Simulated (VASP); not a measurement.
# Li16H2O in VASP: single point with PBE+D3(BJ)

Aim: the single point of Li16H2O with PBE+D3(BJ).

All numbers are computed with VASP 6.6.1; they aren't measurements. Logs are shortened: lines on timing, memory, paths and dates and some standing lists are left out, and cuts for length are marked.

**1. The cell of the first run**

The cell holds a slab with vacuum, 19 atoms: a = 6.650 Å, b = 6.650 Å, c = 22.988 Å, α = 90.00°, β = 90.00°, γ = 90.00°.

**2. Single point, PBE+D3(BJ)**

INCAR reads:

```
SYSTEM = Li16H2O
  PREC = Accurate
  ENCUT = 520
  EDIFF = 1E-7
  ISMEAR = 0
  SIGMA = 0.1
  LREAL = Auto
  LASPH = .TRUE.
  NELM = 100
  ALGO = Normal
  ISIF = 2
  LWAVE = .FALSE.
  LCHARG = .FALSE.
  LDIPOL = .TRUE.
  IDIPOL = 3
  DIPOL = 0.5 0.5 0.491
  GGA = PE
  IVDW = 12
  NBANDS = 43
```

KPOINTS reads:

```
regular mesh
0
G
  3 3 1
  0 0 0
```

POSCAR reads:

```
Li16H2O
1.0
    6.6501031496      0.0000000000      0.0000000000
    0.0000000000      6.6501031496      0.0000000000
    0.0000000000      0.0000000000     22.9875773622
Li O H
16 1 2
Direct
    0.2500000000      0.7500000000      0.3480140544
    0.2500000000      0.2500000000      0.3480140544
    0.7500000000      0.7500000000      0.3480140544
    0.7500000000      0.2500000000      0.3480140544
    0.5000000000      0.5000000000      0.4203368470
    0.5000000000      0.0000000000      0.4203368470
    0.0000000000      0.5000000000      0.4203368470
    0.0000000000      0.0000000000      0.4203368470
    0.7462217109      0.2502035604      0.4934986631
    0.7584569265      0.7503096157      0.4970287323
    0.2540929394      0.2501828665      0.4933080037
    0.2418235122      0.7503173992      0.4970105097
    0.0007612445      0.0148013458      0.5802567174
    0.0008390885      0.4877333081      0.5796552419
    0.5001658211     -0.0007989052      0.5747637595
    0.5000765248      0.5012060019      0.5749446906
   -0.0027856637      0.2525079826      0.6355772101
   -0.1265434554      0.2530174607      0.6593772121
    0.1146131000      0.2529395940      0.6618575464
```

Potentials or basis: VASP PAW PBE potentials, release 64 (Li_sv, O, H).

The run is started by

```sh
$ cat potpaw_PBE.64/Li_sv/POTCAR potpaw_PBE.64/O/POTCAR potpaw_PBE.64/H/POTCAR > POTCAR
$ mpirun -np 1 vasp_std > vasp.out
```

OUTCAR:

```text
SYSTEM = Li16H2O
   PREC = Accurate
   ENCUT = 520
   EDIFF = 1E-7
   ISMEAR = 0
   LREAL = Auto
   LASPH = .TRUE.
   NELM = 100
   ISIF = 2
   GGA = PE
   IVDW = 12
 IVDW          = 12

 ion  position               nearest neighbor table
   1  0.250  0.750  0.348-
   2  0.250  0.250  0.348-
   3  0.750  0.750  0.348-
   4  0.750  0.250  0.348-
   5  0.500  0.500  0.420-
   6  0.500  0.000  0.420-
   7  0.000  0.500  0.420-
   8  0.000  0.000  0.420-
   9  0.746  0.250  0.493-
  10  0.758  0.750  0.497-
  11  0.254  0.250  0.493-
  12  0.242  0.750  0.497-
  13  0.001  0.015  0.580-  17 2.03
  14  0.001  0.488  0.580-  17 2.02
  15  0.500  0.999  0.575-
  16  0.500  0.501  0.575-
  17  0.997  0.253  0.636-  19 0.99  18 0.99  14 2.02  13 2.03
  18  0.873  0.253  0.659-  17 0.99
  19  0.115  0.253  0.662-  17 0.99

  LATTYP: Found a simple tetragonal cell.
 ALAT       =     6.6501031496
 C/A-ratio  =     3.4567249327

  Lattice vectors:

 A1 = (   6.6501031496,   0.0000000000,   0.0000000000)
 A2 = (   0.0000000000,   6.6501031496,   0.0000000000)
 A3 = (   0.0000000000,   0.0000000000,  22.9875773622)

Analysis of symmetry for initial positions (statically):
=====================================================================
 Subroutine PRICEL returns:
 Original cell was already a primitive cell.

 Routine SETGRP: Setting up the symmetry group for a
 simple tetragonal supercell.

 Subroutine GETGRP returns: Found  1 space group operations
 (whereof  1 operations were pure point group operations)
 out of a pool of 16 trial point group operations.

The static configuration has the point symmetry C_1 .

Analysis of symmetry for dynamics (positions and initial velocities):
=====================================================================
 Subroutine PRICEL returns:
 Original cell was already a primitive cell.

 Routine SETGRP: Setting up the symmetry group for a
 simple tetragonal supercell.

 Subroutine GETGRP returns: Found  1 space group operations
 (whereof  1 operations were pure point group operations)
 out of a pool of 16 trial point group operations.

[... 118 lines left out ...]
   IBRION =     -1    ionic relax: 0-MD 1-quasi-New 2-CG
   NFREE  =      0    steps in history (QN), initial steepest desc. (CG)
   ISIF   =      2    stress and relaxation
   ISYM   =      2    0-nonsym 1-usesym 2-fastsym
   POTIM  = 0.5000    time-step for ionic-motion
   TEBEG  =    0.0;   TEEND  =   0.0 temperature during run
   PSTRESS=    0.0 pullay stress
   NELECT =      56.0000    total number of electrons
   NUPDOWN=      -1.0000    fix difference up-down
   EMIN   =  10.00;   EMAX   =-10.00  energy-range for DOS
   EFERMI =   0.00;   METHOD = LEGACY
   ISMEAR =     0;   SIGMA  =   0.10  broadening in eV -4-tet -1-fermi 0-gaus
   EFERMI_NEDOS =   21; number of points for ismear=-14 and -15
   IALGO  =     38    algorithm
   IMIX   =      4    mixing-type and parameters
     AMIX     =   0.40;   BMIX     =  1.00
     AMIX_MAG =   1.60;   BMIX_MAG =  1.00
  volume/ion in A,a.u.               =      53.51       361.07
  Fermi-wavevector in a.u.,A,eV,Ry     =   0.622904  1.177117  5.279182  0.388009
  Thomas-Fermi vector in A             =   1.682923
   LORBIT       =      0    0 simple, 1 ext, 2 COOP (PROOUT), +10 PAW based schemes
   GGA     = PE    functional components
   LHFCALC =     F    Hartree Fock is set to
   AEXX    =    0.0000 exact exchange contribution
   IVDW    =    12    specifies the selected vdW correction
   LEPSILON=     F    determine dielectric tensor
   LRPA    =     F    only Hartree local field effects (RPA)
 non-spin polarized calculation
 Gauss-broadening in eV      SIGMA  =   0.10
  energy-cutoff  :      520.00
  volume of cell :     1016.60
 maximum number of plane-waves:     27413
 NGX is ok and might be reduce to    50

 dipolmoment           0.000000      0.000000      0.000337 electrons x Angstroem

 number of electron      55.9999908 magnetization

 dipolmoment           0.000000      0.000000     -0.120571 electrons x Angstroem

 Free energy of the ion-electron system (eV)
  ---------------------------------------------------
  ext. energy  EPLUGINS =         0.00000000
  ---------------------------------------------------
  free energy    TOTEN  =       -42.80941660 eV

  energy without entropy =      -42.74768797  energy(sigma->0) =      -42.77855228

 E-fermi :  -1.4707     XC(G=0):  -3.1984

 val. band max:       -1.4896208449   @ k =   0.0000   0.0000   0.0000
 cond. band min:      -1.4683991385   @ k =   0.0000   0.0000   0.0000
 fundamental gap:      0.0212217064
 Fermi energy:        -1.4706699749

 k-point     1 :       0.0000    0.0000    0.0000
  band No.  band energies     occupation
      1     -48.6993      2.00000
      2     -48.6849      2.00000
      3     -48.6680      2.00000
      4     -48.6652      2.00000
      5     -48.6622      2.00000
      6     -48.6599      2.00000
[... 204 lines left out ...]
     39       1.0002      0.00000
     40       1.2501      0.00000
 [bands above 40 left out]

------------------------ aborting loop because EDIFF is reached ----------------------------------------

 vacuum level on the upper side and lower side of the slab       (xc-potential included)        -0.347         0.133

 Edisp (eV)   -2.06182

 E8    (eV) :    -0.8830

  FORCE on cell =-STRESS in cart. coord.  units (eV):
  Direction    XX          YY          ZZ          XY          YZ          ZX
  --------------------------------------------------------------------------------------
  -------------------------------------------------------------------------------------
  Total      -2.86593    -3.90915     0.85113     0.00031    -0.02739    -0.00656
  in kB      -4.51676    -6.16089     1.34139     0.00050    -0.04317    -0.01034
  external pressure =       -3.11 kB  Pullay stress =        0.00 kB

 VOLUME and BASIS-vectors are now :
 -----------------------------------------------------------------------------
  energy-cutoff  :      520.00
  volume of cell :     1016.60
      direct lattice vectors                 reciprocal lattice vectors
     6.650103150  0.000000000  0.000000000     0.150373607  0.000000000  0.000000000
     0.000000000  6.650103150  0.000000000     0.000000000  0.150373607  0.000000000
     0.000000000  0.000000000 22.987577362     0.000000000  0.000000000  0.043501757

 POSITION                                       TOTAL-FORCE (eV/Angst)
 -----------------------------------------------------------------------------------
      1.66253      4.98758      8.00000        -0.005591     -0.000599     -0.152733
      1.66253      1.66253      8.00000         0.014814     -0.000160     -0.166947
      4.98758      4.98758      8.00000         0.005224     -0.000594     -0.153068
      4.98758      1.66253      8.00000        -0.015287     -0.000168     -0.165925
      3.32505      3.32505      9.66253         0.001590      0.069113      0.155878
      3.32505      0.00000      9.66253         0.001744     -0.066847      0.154435
[... 11 lines left out ...]
      5.80858      1.68259     15.15748        -0.096993      0.000348      0.027893
      0.76219      1.68207     15.21450         0.089365      0.000997      0.037780
 -----------------------------------------------------------------------------------
    total drift:                                0.001343      0.002894     -0.003169

  FREE ENERGIE OF THE ION-ELECTRON SYSTEM (eV)
  ---------------------------------------------------
  free  energy   TOTEN  =       -44.8712363442 eV

  energy  without entropy=      -44.8095077082  energy(sigma->0) =      -44.84037203

 vacuum level on the upper side and lower side of the slab         0.991         1.484
```

OSZICAR:

```text
N       E                     dE             d eps       ncg     rms          rms(c)
DAV:   1     0.341395149934E+03    0.34140E+03   -0.26331E+04   526   0.106E+03
DAV:   2     0.561910209388E+02   -0.28520E+03   -0.26960E+03   521   0.285E+02
DAV:   3    -0.168465110319E+02   -0.73038E+02   -0.72212E+02   691   0.928E+01
[... 20 lines left out ...]
DAV:  24    -0.428094150912E+02   -0.19722E-05   -0.21110E-07   417   0.787E-04    0.198E-04
DAV:  25    -0.428094161831E+02   -0.10920E-05   -0.18657E-07   382   0.677E-04    0.996E-05
DAV:  26    -0.428094164811E+02   -0.29797E-06   -0.28751E-08   412   0.379E-04    0.523E-05
DAV:  27    -0.428094166017E+02   -0.12055E-06   -0.23074E-08   382   0.280E-04    0.270E-05
DAV:  28    -0.428094166016E+02    0.21373E-10   -0.27712E-09   348   0.173E-04
   1 F= -.44871236E+02 E0= -.44840372E+02  d E =-.617286E-01
```

Run time: 18 min. Hardware: 1 thread of Intel Xeon 8259CL, shared host; peak memory 0.9 GiB.

Results:

```
Free energy                : -44.8712 eV
Largest force              : 0.171 eV/Å
Band gap on the k mesh     : zero (bands 28 and 29 overlap by 0.13 eV)
Dispersion energy per atom : -0.109 eV
```

Forces in eV/Å, atoms in the order of the input:
```
Li  -0.006 -0.001 -0.153
Li   0.015  0.000 -0.167
Li   0.005 -0.001 -0.153
Li  -0.015  0.000 -0.166
Li   0.002  0.069  0.156
Li   0.002 -0.067  0.154
Li   0.000 -0.019  0.161
Li   0.000  0.021  0.160
Li   0.002 -0.001 -0.003
Li   0.000  0.003 -0.005
Li  -0.001 -0.001 -0.003
Li   0.000  0.003 -0.004
Li   0.000  0.006  0.001
Li   0.000 -0.007  0.006
Li  -0.001  0.002  0.013
Li  -0.001 -0.001  0.003
O    0.008 -0.009 -0.065
H   -0.097  0.000  0.028
H    0.089  0.001  0.038
```

Levels at points of the mesh, in eV from the Fermi level:
| k point | band 27 | band 28 | band 29 | band 30 | band 31 | band 32 |
| --- | --- | --- | --- | --- | --- | --- |
| (0.00, 0.00, 0.00) | -0.83 | -0.04 | -0.02 | 0.00 | 0.06 | 0.31 |

Caveat: the cutoff is under 1.25 times the usual one of these potentials, so pressure, stress and relaxed cells hold a basis-set (Pulay) error.

The gap in the log of VASP goes by the Fermi energy; the results here count the filled bands.